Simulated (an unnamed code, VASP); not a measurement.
**Al2Ru in VASP and in the unnamed code**

```xyz
6
Lattice="0.0000 3.7543 4.9590 2.2146 0.0000 4.9590 2.2146 3.7543 0.0000" Properties=species:S:1:pos:R:3 pbc="T T T"
Al    1.1073    0.5935    2.4795
Al    1.1073    3.1608    2.4795
Al    2.2146    1.2836    4.9590
Al    2.2146    6.2249    4.9590
Ru    3.3219    5.6314    7.4385
Ru    2.2146    3.7543    4.9590
```

Alike in both runs: task single point; functional r2SCAN; k mesh 10 × 10 × 10; occupations gaussian, width 0.03 eV; no spin polarisation.

```csv
,VASP,unnamed code
version,VASP 6.6.1,unnamed code
potentials or method,"VASP PAW PBE potentials, release 64 (Al, Ru_pv)","scalar-relativistic, plane waves, PAW"
plane-wave cutoff (eV),520,500
valence electrons in the cell,40,44
```

The unnamed code gave:

```
gap on the k mesh at the Fermi level (eV)                     : none
pressure (GPa)                                                : 6.4
traceless stress, the component that is largest in VASP (GPa) : -31.06
rms of the force components (eV/Å)                            : 0.239
```

Question: Which values does VASP return?

Answer: gap on the k mesh at the Fermi level (eV): none; pressure (GPa): 6.3; traceless stress, the component that is largest in VASP (GPa): -31.09; rms of the force components (eV/Å): 0.242.

VASP's potentials were made for PBE, not for r2SCAN. Atom by atom the forces differ by 0.002 eV/Å (rms over components). A gap of «none» marks a metal or a gap that the smearing closes. VASP's potentials hold 40 valence electrons a cell and the unnamed code's 44, so a difference there can come from the potentials and not from the codes.

How long it took:

|  | VASP | unnamed code |
| --- | --- | --- |
| wall time | not given | 78 s |
| run on | 1 core | 1 thread |
| processor | Intel Xeon Platinum 8375C (Ice Lake) | AMD EPYC (Zen 3) |
| launch command | `mpirun -np 1 vasp_std > vasp.out` | `dft run input.yaml --threads 1 --pin off --max-ram 2560MiB --backend cpu --events-out ev --progress --plain --runs-dir out` |

Each run was timed once on a shared host, so it is rough. A run may also have computed things that aren't shown. The unnamed code was a development build. These times show the scale of the cost.
